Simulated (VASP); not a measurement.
# AlAs (F-43m) in VASP: further runs

AlAs is run at these levels: revPBE+D4, RPBE; tasks: single point.

Program: VASP 6.6.1. These are calculated values, not measurements. Logs are shortened: lines on timing, memory, paths and dates and some standing lists are left out, and cuts for length are marked.

## Step 1: The cell of the first run

It takes space group F-43m (No. 216, cubic). The conventional cell has a = 5.545 Å, b = 5.545 Å, c = 5.545 Å, α = 90.00°, β = 90.00°, γ = 90.00°. As (site symmetry -43m) has 4 Al at 2.40 Å within 3.2 Å. Within 3.2 Å of Al (site symmetry -43m) lie 4 As at 2.40 Å.

## Step 2: Single point, revPBE+D4

Contents of INCAR:

```
ALGO = Normal
EDIFF = 1E-6
ENCUT = 500
GGA = RE
GGA_COMPAT = False
ISIF = 2
ISMEAR = -1
IVDW = 13
LASPH = True
LCHARG = False
LREAL = False
LWAVE = False
NBANDS = 11
NELM = 120
PREC = Accurate
SIGMA = 0.1
```

Contents of KPOINTS:

```
k-points
0
Gamma
  8 8 8
```

Contents of POSCAR:

```
AlAs
1.0
    0.0000000000      2.7726205221      2.7726205221
    2.7726205221      0.0000000000      2.7726205221
    2.7726205221      2.7726205221      0.0000000000
As Al
1 1
Direct
    0.2500000000      0.2500000000      0.2500000000
    0.0000000000      0.0000000000      0.0000000000
```

Potentials or basis: VASP PAW PBE potentials, release 64 (As, Al).

Started as:

```console
> cat potpaw_PBE.64/As/POTCAR potpaw_PBE.64/Al/POTCAR > POTCAR
> mpirun -np 1 vasp_std > vasp.out
```

OUTCAR:

```text
EDIFF = 1E-6
   ENCUT = 500
   GGA = RE
   ISIF = 2
   ISMEAR = -1
   IVDW = 13
   LASPH = True
   LREAL = False
   NELM = 120
   PREC = Accurate

 ion  position               nearest neighbor table
   1  0.250  0.250  0.250-   2 2.40   2 2.40   2 2.40   2 2.40
   2  0.000  0.000  0.000-   1 2.40   1 2.40   1 2.40   1 2.40

  LATTYP: Found a face centered cubic cell.
 ALAT       =     5.5452410442

  Lattice vectors:

 A1 = (   0.0000000000,   2.7726205221,   2.7726205221)
 A2 = (   2.7726205221,   0.0000000000,   2.7726205221)
 A3 = (   2.7726205221,   2.7726205221,   0.0000000000)

Analysis of symmetry for initial positions (statically):
=====================================================================
 Subroutine PRICEL returns:
 Original cell was already a primitive cell.

 Routine SETGRP: Setting up the symmetry group for a
 face centered cubic supercell.

 Subroutine GETGRP returns: Found 24 space group operations
 (whereof 24 operations were pure point group operations)
 out of a pool of 48 trial point group operations.

The static configuration has the point symmetry T_d .

Analysis of symmetry for dynamics (positions and initial velocities):
=====================================================================
 Subroutine PRICEL returns:
 Original cell was already a primitive cell.

 Routine SETGRP: Setting up the symmetry group for a
 face centered cubic supercell.

 Subroutine GETGRP returns: Found 24 space group operations
 (whereof 24 operations were pure point group operations)
 out of a pool of 48 trial point group operations.

The dynamic configuration has the point symmetry T_d .

 Subroutine INISYM returns: Found 24 space group operations
 (whereof 24 operations are pure point group operations),
 and found     1 'primitive' translations

----------------------------------------------------------------------------------------

                                     Primitive cell

  volume of cell :      42.6286

  direct lattice vectors                    reciprocal lattice vectors
     0.000000000  2.772620522  2.772620522    -0.180334812  0.180334812  0.180334812
     2.772620522  0.000000000  2.772620522     0.180334812 -0.180334812  0.180334812
     2.772620522  2.772620522  0.000000000     0.180334812  0.180334812 -0.180334812

  length of vectors
     3.921077546  3.921077546  3.921077546     0.312349056  0.312349056  0.312349056

  position of ions in fractional coordinates (direct lattice)
     0.250000000  0.250000000  0.250000000
     0.000000000  0.000000000  0.000000000

  ion indices of the primitive-cell ions
   primitive index   ion index
                 1           1
                 2           2

----------------------------------------------------------------------------------------

 KPOINTS: k-points

Automatic generation of k-mesh.
 Grid dimensions read from file:
 generate k-points for:    8    8    8

 Generating k-lattice:

  Cartesian coordinates                     Fractional coordinates (reciprocal lattice)
    -0.022541851  0.022541851  0.022541851     0.125000000  0.000000000  0.000000000
     0.022541851 -0.022541851  0.022541851     0.000000000  0.125000000  0.000000000
     0.022541851  0.022541851 -0.022541851     0.000000000  0.000000000  0.125000000

  Length of vectors
     0.039043632  0.039043632  0.039043632

  Shift w.r.t. Gamma in fractional coordinates (k-lattice)
     0.000000000  0.000000000  0.000000000

 Subroutine IBZKPT returns following result:
 ===========================================

 Found     29 irreducible k-points:

 Following reciprocal coordinates:
            Coordinates               Weight
  0.000000  0.000000  0.000000      1.000000
  0.125000  0.000000  0.000000      8.000000
  0.250000  0.000000  0.000000      8.000000
  0.375000  0.000000  0.000000      8.000000
  0.500000  0.000000  0.000000      4.000000
  0.125000  0.125000  0.000000      6.000000
[... 16 lines left out ...]
  0.500000  0.250000  0.125000     48.000000
 -0.375000  0.250000  0.125000     24.000000
 [... further k-points ...]
   k-points           NKPTS =     29   k-points in BZ     NKDIM =     29   number of bands    NBANDS=     11
   number of dos      NEDOS =    301   number of ions     NIONS =      2
   total plane-waves  NPLWV =  27000
   dimension x,y,z NGX =    30 NGY =   30 NGZ =   30
   dimension x,y,z NGXF=    60 NGYF=   60 NGZF=   60
   ions per type =               1   1
   NGX,Y,Z   is equivalent  to a cutoff of  12.72, 12.72, 12.72 a.u.
   NGXF,Y,Z  is equivalent  to a cutoff of  25.44, 25.44, 25.44 a.u.
 SYSTEM =  unknown system
   PREC   = accura    normal or accurate (medium, high low for compatibility)
   ISTART =      0    job   : 0-new  1-cont  2-samecut
   ICHARG =      2    charge: 1-file 2-atom 10-const
   ISPIN  =      1    spin polarized calculation?
   LNONCOLLINEAR =      F non collinear calculations
   LSORBIT =      F    spin-orbit coupling
   LASPH  =      T    aspherical Exc in radial PAW
   ENCUT  =  500.0 eV  36.75 Ry    6.06 a.u.   7.15  7.15  7.15*2*pi/ulx,y,z
   NELM   =    120;   NELMIN=  2; NELMDL= -5     # of ELM steps
   EDIFF  = 0.1E-05   stopping-criterion for ELM
   LREAL  =      F    real-space projection
   EDIFFG = 0.1E-04   stopping-criterion for IOM
   NSW    =      0    number of steps for IOM
   IBRION =     -1    ionic relax: 0-MD 1-quasi-New 2-CG
   NFREE  =      0    steps in history (QN), initial steepest desc. (CG)
   ISIF   =      2    stress and relaxation
   ISYM   =      2    0-nonsym 1-usesym 2-fastsym
   POTIM  = 0.5000    time-step for ionic-motion
   TEBEG  =    0.0;   TEEND  =   0.0 temperature during run
   PSTRESS=    0.0 pullay stress
   NELECT =       8.0000    total number of electrons
   NUPDOWN=      -1.0000    fix difference up-down
   EMIN   =  10.00;   EMAX   =-10.00  energy-range for DOS
   EFERMI =   0.00;   METHOD = LEGACY
   ISMEAR =    -1;   SIGMA  =   0.10  broadening in eV -4-tet -1-fermi 0-gaus
   EFERMI_NEDOS =   21; number of points for ismear=-14 and -15
   IALGO  =     38    algorithm
   IMIX   =      4    mixing-type and parameters
     AMIX     =   0.40;   BMIX     =  1.00
     AMIX_MAG =   1.60;   BMIX_MAG =  1.00
  volume/ion in A,a.u.               =      21.31       143.84
  Fermi-wavevector in a.u.,A,eV,Ry     =   0.937284  1.771209 11.952728  0.878501
  Thomas-Fermi vector in A             =   2.064379
   LORBIT       =      0    0 simple, 1 ext, 2 COOP (PROOUT), +10 PAW based schemes
   GGA     = RE    functional components
   LHFCALC =     F    Hartree Fock is set to
   AEXX    =    0.0000 exact exchange contribution
   IVDW    =    13    specifies the selected vdW correction
   LEPSILON=     F    determine dielectric tensor
   LRPA    =     F    only Hartree local field effects (RPA)
 non-spin polarized calculation
  energy-cutoff  :      500.00
  volume of cell :       42.63
 maximum number of plane-waves:      1106
 NGX is ok and might be reduce to    30
   NGX = 15   NGY = 15   NGZ = 15

 number of electron       8.0000000 magnetization

 Free energy of the ion-electron system (eV)
  ---------------------------------------------------
  ext. energy  EPLUGINS =         0.00000000
  ---------------------------------------------------
  free energy    TOTEN  =        -8.76615907 eV

  energy without entropy =       -8.76612085  energy(sigma->0) =       -8.76613996

 E-fermi :   5.2266     XC(G=0):  -9.2048

 val. band max:        4.4947209092   @ k =   0.0000   0.0000   0.0000
 cond. band min:       5.8650347276   @ k =   0.5000   0.5000   0.0000
 fundamental gap:      1.3703138184
 Fermi energy:         5.2265510219

 k-point     1 :       0.0000    0.0000    0.0000
  band No.  band energies     occupation
      1      -7.7042      2.00000
      2       4.4947      1.99867
      3       4.4947      1.99867
      4       4.4947      1.99867
      5       7.1577      0.00000
      6       8.9127      0.00000
      7       8.9127      0.00000
      8       8.9127      0.00000
      9      13.6081      0.00000
     10      13.6081      0.00000
     11      13.8570      0.00000

 k-point     2 :       0.1250    0.0000    0.0000
  band No.  band energies     occupation
      1      -7.5387      2.00000
      2       3.0754      2.00000
      3       4.3242      1.99976
      4       4.3242      1.99976
      5       7.7559      0.00000
      6       9.2111      0.00000
      7       9.2111      0.00000
      8       9.4608      0.00000
      9      12.9836      0.00000
     10      12.9836      0.00000
     11      14.5464      0.00000

 k-point     3 :       0.2500    0.0000    0.0000
  band No.  band energies     occupation
      1      -7.0765      2.00000
      2       1.0156      2.00000
      3       3.9897      1.99999
      4       3.9897      1.99999
      5       7.4461      0.00000
      6       9.5426      0.00000
      7       9.5426      0.00000
      8      11.3984      0.00000
      9      12.9044      0.00000
     10      12.9044      0.00000
     11      14.1882      0.00000

 k-point     4 :       0.3750    0.0000    0.0000
  band No.  band energies     occupation
      1      -6.4686      2.00000
      2      -0.6434      2.00000
      3       3.7241      2.00000
      4       3.7241      2.00000
      5       7.0799      0.00000
      6       9.3734      0.00000
      7       9.3734      0.00000
      8      12.4792      0.00000
      9      14.3090      0.00000
     10      14.3090      0.00000
     11      14.7791      0.00000
[... 239 lines left out ...]
 k-point    22 :       0.3750    0.2500    0.1250
  band No.  band energies     occupation
      1      -6.6876      2.00000
      2       0.6572      2.00000
      3       2.4158      2.00000
      4       3.4645      2.00000
      5       8.1957      0.00000
      6       9.1246      0.00000
      7       9.8891      0.00000
      8      11.2914      0.00000
      9      12.9603      0.00000
     10      15.2855      0.00000
     11      17.0671      0.00000

 k-point    23 :       0.5000    0.2500    0.1250
  band No.  band energies     occupation
      1      -6.1363      2.00000
      2      -0.4463      2.00000
      3       1.8114      2.00000
      4       3.0510      2.00000
      5       8.3197      0.00000
      6       9.1427      0.00000
      7      10.5076      0.00000
      8      11.6023      0.00000
      9      14.1973      0.00000
     10      15.4207      0.00000
     11      17.0627      0.00000

 k-point    24 :      -0.3750    0.2500    0.1250
  band No.  band energies     occupation
      1      -5.8447      2.00000
      2      -0.9814      2.00000
      3       1.6635      2.00000
      4       2.8514      2.00000
      5       8.3303      0.00000
      6       8.8676      0.00000
      7      11.4522      0.00000
      8      12.4255      0.00000
      9      13.1618      0.00000
     10      15.8042      0.00000
     11      17.2603      0.00000

 [... further k-points ...]

------------------------ aborting loop because EDIFF is reached ----------------------------------------

  DFT-D4 for vdW energy calculation

  Edisp (eV):   -1.21510

  FORCE on cell =-STRESS in cart. coord.  units (eV):
  Direction    XX          YY          ZZ          XY          YZ          ZX
  --------------------------------------------------------------------------------------
  -------------------------------------------------------------------------------------
  Total       1.21680     1.21680     1.21680     0.00000     0.00000    -0.00000
  in kB      45.73296    45.73296    45.73296     0.00000     0.00000    -0.00000
  external pressure =       45.73 kB  Pullay stress =        0.00 kB

 VOLUME and BASIS-vectors are now :
 -----------------------------------------------------------------------------
  energy-cutoff  :      500.00
  volume of cell :       42.63
      direct lattice vectors                 reciprocal lattice vectors
     0.000000000  2.772620522  2.772620522    -0.180334812  0.180334812  0.180334812
     2.772620522  0.000000000  2.772620522     0.180334812 -0.180334812  0.180334812
     2.772620522  2.772620522  0.000000000     0.180334812  0.180334812 -0.180334812

 POSITION                                       TOTAL-FORCE (eV/Angst)
 -----------------------------------------------------------------------------------
      1.38631      1.38631      1.38631         0.000000     -0.000000     -0.000000
      0.00000      0.00000      0.00000        -0.000000      0.000000      0.000000
 -----------------------------------------------------------------------------------
    total drift:                                0.000000      0.000000      0.000000

  FREE ENERGIE OF THE ION-ELECTRON SYSTEM (eV)
  ---------------------------------------------------
  free  energy   TOTEN  =        -9.9812616773 eV

  energy  without entropy=       -9.9812234590  energy(sigma->0) =       -9.98124257
```

It took 31 s on 1 thread of AMD EPYC 7R13, shared host; peak memory 0.14 GiB.

Results:

```
Free energy                : -9.9813 eV
Pressure                   : 4.6 GPa
Band gap on the k mesh     : 1.37 eV, indirect (least direct gap 2.66 eV)
Dispersion energy per atom : -0.608 eV
```

Levels at points of the mesh, in eV from the valence-band top:
```csv
k point,band 2,band 3,band 4,band 5,band 6,band 7
"(0.00, 0.00, 0.00)",0.00,0.00,0.00,2.66,4.42,4.42
"(0.50, 0.00, 0.00)",-5.83,-0.87,-0.87,2.45,4.74,4.74
"(0.50, 0.50, 0.00)",-5.63,-2.31,-2.31,1.37,2.35,10.87
```

Caveat: the PAW data sets were made with another functional, which shifts forces and pressure a little. A k mesh can miss the band edges.

[end of part 1 of 2]
